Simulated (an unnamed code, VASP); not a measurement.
## Two plane-wave programs on Rh

Contents of INCAR:

```
SYSTEM = Rh
PREC     = Accurate       ! precision mode
ENCUT    = 600            ! plane-wave cutoff, eV
EDIFF    = 1E-6           ! SCF threshold, eV
ISMEAR   = 0              ! smearing method
SIGMA    = 0.1            ! smearing width, eV
LREAL    = .False.        ! projectors in reciprocal space
LASPH    = .True.         ! aspherical terms in the spheres
NELM     = 100            ! most SCF steps
ALGO     = Fast           ! electronic algorithm
ISIF     = 3              ! what is computed and relaxed
LWAVE    = .False.        ! write WAVECAR
LCHARG   = .False.        ! write CHGCAR
GGA      = PE             ! functional
IBRION   = 2              ! ionic algorithm
NSW      = 90             ! ionic steps
EDIFFG   = -0.04          ! ionic threshold
```

Contents of KPOINTS:

```
Automatic mesh
0
Gamma
  6 6 14
  0 0 0
```

File POSCAR:

```
Rh
1.0
    1.8534006800     -2.1269691500      0.0000000000
    1.8534006800      2.1269691500      0.0000000000
    0.0000000000      0.0000000000      1.2430289600
Rh
1
Direct
    0.5000000000      0.5000000000      0.0000000000
```

Input for the unnamed code:

```yaml
crystal:
  lattice:
    - [1.85340068, -2.12696915, 0.0]
    - [1.85340068, 2.12696915, 0.0]
    - [0.0, 0.0, 1.24302896]
  atoms:
    - { symbol: Rh, position: [0.5, 0.5, 0.0] }
basis:
  ecutwfc: 420
kpoints:
  mp_grid: { grid: [6, 6, 14] }
hamiltonian:
  xc: pbe
scf:
  occupations: { method: gaussian, width: 0.1 }
  lower_state_search: "off"
output:
  forces: true
  stress: true
  eigenvalues: true
relax:
  adjacent_minimum: "off"
  f_tol: 0.04
  max_steps: 70
  cell: { stress_tol: 0.4 }
```

Alike in both runs: task relaxation of cell and atoms; functional PBE; k mesh 6 × 6 × 14; occupations gaussian, width 0.1 eV; no spin polarisation.

|  | VASP | unnamed code |
| --- | --- | --- |
| version | VASP 6.6.1 | unnamed code |
| potentials or method | VASP PAW PBE potentials, release 64 (Rh_pv), cutoff 600 eV | scalar-relativistic, plane waves, PAW |
| valence electrons in the cell | 15 | 17 |

The unnamed code gave:

* gap on the k mesh at the Fermi level, each at its own relaxed structure (eV): none
* relaxed volume (Å³/atom): 15.37
* relaxed length of the cell vector where the two differ most in proportion (Å): 2.552

Problem. Estimate VASP's values.

Solution. gap on the k mesh at the Fermi level, each at its own relaxed structure (eV): none; relaxed volume (Å³/atom): 14.59; relaxed length of the cell vector where the two differ most in proportion (Å): 2.298.

A gap of «none» marks a metal or a gap that the smearing closes. One of these differences is far larger than is usual between the two programs; its cause wasn't traced. VASP's potentials hold 15 valence electrons a cell and the unnamed code's 17, so a difference there can come from the potentials and not from the codes.

The k mesh is coarse, so the values compare programs but aren't converged. Noted on VASP's run: the volume moved by over 15 %.

How long it took:

|  | unnamed code | VASP |
| --- | --- | --- |
| wall time | 75 s | not given |
| run on | 1 thread | 1 core |
| processor | Arm Neoverse N1 | Intel Xeon 8259CL |
| launch command | `dft run input.yaml --threads 1 --pin off --max-ram 2560MiB --backend cpu --events-out ev --progress --plain --runs-dir out` | `mpirun -np 1 vasp_std > vasp.out` |

Each run was timed once on a host shared with other jobs, which can slow it. The unnamed code's time covers its whole relaxation, of 31 steps. The unnamed code was a development build. These times show the scale of the cost.
